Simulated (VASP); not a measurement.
Here is a VASP 6.6.1 calculation.

Contents of INCAR:

```
SYSTEM = ZrB
PREC = Accurate ; ENCUT = 500
EDIFF = 1E-6 ; ISMEAR = 0
SIGMA = 0.013000000000000001 ; LREAL = .FALSE.
LASPH = .TRUE. ; NELM = 120
ALGO = Normal ; ISIF = 2
LWAVE = .FALSE. ; LCHARG = .TRUE.
GGA = PE ; LELF = .TRUE.
LVHAR = .TRUE. ; NBANDS = 14
GGA_COMPAT = .FALSE.
```

The input KPOINTS:

```
regular mesh
0
G
  8 8 9
  0 0 0
```

Contents of POSCAR:

```
ZrB
1.0
    3.3062878900      0.0000000000      0.0000000000
    0.0000000000      3.3548418900      0.0000000000
    0.0000000000      0.0000000000      2.9433425900
Zr B
1 1
Direct
    0.0000000000      0.5000000000      0.1430201400
    0.5000000000      0.0000000000      0.7684669200
```

Potentials or basis: VASP PAW PBE potentials, release 64 (Zr_sv, B).

Command:

```bash
$ cat potpaw_PBE.64/Zr_sv/POTCAR potpaw_PBE.64/B/POTCAR > POTCAR
$ mpirun -np 1 vasp_std > vasp.out
```

Task: Predict the largest force.

Result: 0.206 eV/Å.

Task: Estimate the band gap on the k mesh.

Result: Zero (an odd number of electrons rules out a gap without spin polarisation).

Stress tensor (GPa, compression positive):
```
-15.85   0.00   0.00
  0.00 -15.28   0.00
  0.00   0.00 -17.48
```

Caveat: the cell stands under tension; an odd number of electrons without spin polarisation forces a metal; a magnetic or distorted state may lie lower.

The PBE single point behind this (2 atoms in its input) took 22 s of wall time on one MPI rank of Intel Xeon 8481C. The host was shared with other jobs, which can slow a run.
